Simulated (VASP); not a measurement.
A run of VASP 6.6.1 is set up as follows.

INCAR

```
SYSTEM = NaF
ALGO = Normal
EDIFF = 1E-6
ENCUT = 600
GGA = PS
GGA_COMPAT = .False.
ISIF = 2
ISMEAR = 0
LASPH = .True.
LCHARG = .True.
LELF = .True.
LREAL = .False.
LVHAR = .True.
LWAVE = .False.
NBANDS = 22
NELM = 120
PREC = Accurate
SIGMA = 0.01
```

KPOINTS

```
k-points
0
Gamma
  6 6 4
  0 0 0
```

File POSCAR:

```
NaF
1.0
    3.8680668539      0.0000000000      0.0000000000
   -1.9340334270      3.3498441590      0.0000000000
    0.0000000000      0.0000000000      4.5514116987
Na F
2 2
Direct
    0.3333333333      0.6666666667      0.2500000000
    0.6666666667      0.3333333333      0.7500000000
    0.6666666667      0.3333333333      0.2500000000
    0.3333333333      0.6666666667      0.7500000000
```

Potentials or basis: VASP PAW PBE potentials, release 64 (Na_pv, F).

Command:

```console
$ cat potpaw_PBE.64/Na_pv/POTCAR potpaw_PBE.64/F/POTCAR > POTCAR
$ mpirun -np 1 vasp_std > vasp.out
```

Q: Predict the pressure.

A: 0.8 GPa.

Q: Estimate the band gap on the k mesh.

A: 5.61 eV.

Stress tensor (GPa, compression positive):
```
0.70 0.00 0.00
0.00 0.70 0.00
0.00 0.00 0.91
```

Caveat: the PAW data sets were made with another functional, which shifts forces and pressure a little.

The PBEsol single point behind this (4 atoms in its input) took 11 s of wall time on one MPI rank of Intel Xeon 6975P-C (Granite Rapids). The host was shared with other jobs.
